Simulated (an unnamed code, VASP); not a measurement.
## LiTaO3 in VASP and in the unnamed code

File INCAR:

```
SYSTEM = LiTaO3
ALGO = Normal
EDIFF = 1E-6
ENCUT = 750
GGA = PE
GGA_COMPAT = .FALSE.
ISIF = 2
ISMEAR = 0
LASPH = .TRUE.
LCHARG = .FALSE.
LREAL = .FALSE.
LWAVE = .FALSE.
NBANDS = 43
NELM = 120
PREC = Accurate
SIGMA = 0.1
```

Contents of KPOINTS:

```
k-points
0
G
  6 6 6
  0 0 0
```

The input POSCAR:

```
LiTaO3
1.0
    2.5766418300      1.4876248500      4.5935301800
   -2.5766418300      1.4876248500      4.5935301800
    0.0000000000     -2.9752497100      4.5935301800
Li Ta O
2 2 6
Direct
    0.2908999900      0.2908999900      0.2908999900
    0.7908999900      0.7908999900      0.7908999900
    0.0000000000      0.0000000000      0.0000000000
    0.5000000000      0.5000000000      0.5000000000
    0.7324000000      0.1244000200      0.3679000100
    0.3679000100      0.7324000000      0.1244000200
    0.1244000200      0.3679000100      0.7324000000
    0.6244000200      0.2324000000      0.8679000100
    0.2324000000      0.8679000100      0.6244000200
    0.8679000100      0.6244000200      0.2324000000
```

Input for the unnamed code:

```yaml
crystal:
  lattice:
    - [2.57664183, 1.48762485, 4.59353018]
    - [-2.57664183, 1.48762485, 4.59353018]
    - [0.0, -2.97524971, 4.59353018]
  atoms:
    - { symbol: Li, position: [0.29089999, 0.29089999, 0.29089999] }
    - { symbol: Li, position: [0.79089999, 0.79089999, 0.79089999] }
    - { symbol: Ta, position: [0.0, 0.0, 0.0] }
    - { symbol: Ta, position: [0.5, 0.5, 0.5] }
    - { symbol: O, position: [0.7324, 0.12440002, 0.36790001] }
    - { symbol: O, position: [0.36790001, 0.7324, 0.12440002] }
    - { symbol: O, position: [0.12440002, 0.36790001, 0.7324] }
    - { symbol: O, position: [0.62440002, 0.2324, 0.86790001] }
    - { symbol: O, position: [0.2324, 0.86790001, 0.62440002] }
    - { symbol: O, position: [0.86790001, 0.62440002, 0.2324] }
basis:
  ecutwfc: 420
kpoints:
  mp_grid: { grid: [6, 6, 6] }
hamiltonian:
  xc: pbe
scf:
  occupations: { method: gaussian, width: 0.1 }
  lower_state_search: "off"
output:
  forces: true
  stress: true
  eigenvalues: true
```

Alike in both runs: task single point; functional PBE; k mesh 6 × 6 × 6; occupations gaussian, width 0.1 eV; no spin polarisation.

|  | VASP | unnamed code |
| --- | --- | --- |
| version | VASP 6.6.1 | unnamed code |
| potentials or method | VASP PAW PBE potentials, release 64 (Li_sv, Ta_pv, O) | scalar-relativistic, plane waves, PAW |
| plane-wave cutoff (eV) | 750 | 420 |
| valence electrons in the cell | 64 | 68 |

|  | VASP | unnamed code | unnamed code less VASP |
| --- | --- | --- | --- |
| gap on the k mesh at the Fermi level (eV) | 3.53 | 3.57 | +0.039 |
| least direct gap on the mesh (eV) | 3.57 | 3.61 | +0.037 |
| pressure (GPa) | 5.3 | 4.9 | -0.44 |
| traceless stress, the component that is largest in VASP (GPa) | 0.61 | 0.61 | -0.003 |
| rms of the force components (eV/Å) | 0.178 | 0.180 | +0.0019 |

Atom by atom the forces differ by 0.023 eV/Å (rms over components). VASP's potentials hold 64 valence electrons a cell and the unnamed code's 68, so a difference there can come from the potentials and not from the codes.

Spin-orbit coupling is off throughout.

Cost of the runs:

- unnamed code: 11 s of wall time on 1 thread of an Intel Xeon Platinum 8259CL (Skylake/Cascade Lake), started by `dft run input.yaml --threads 1 --pin off --max-ram 2560MiB --backend cpu --events-out ev --progress --plain --runs-dir out`.

Each time is that of a single run on a shared host, so it is rough. A run may also have computed things that aren't shown. The unnamed code was a development build. These times show the scale of the cost.
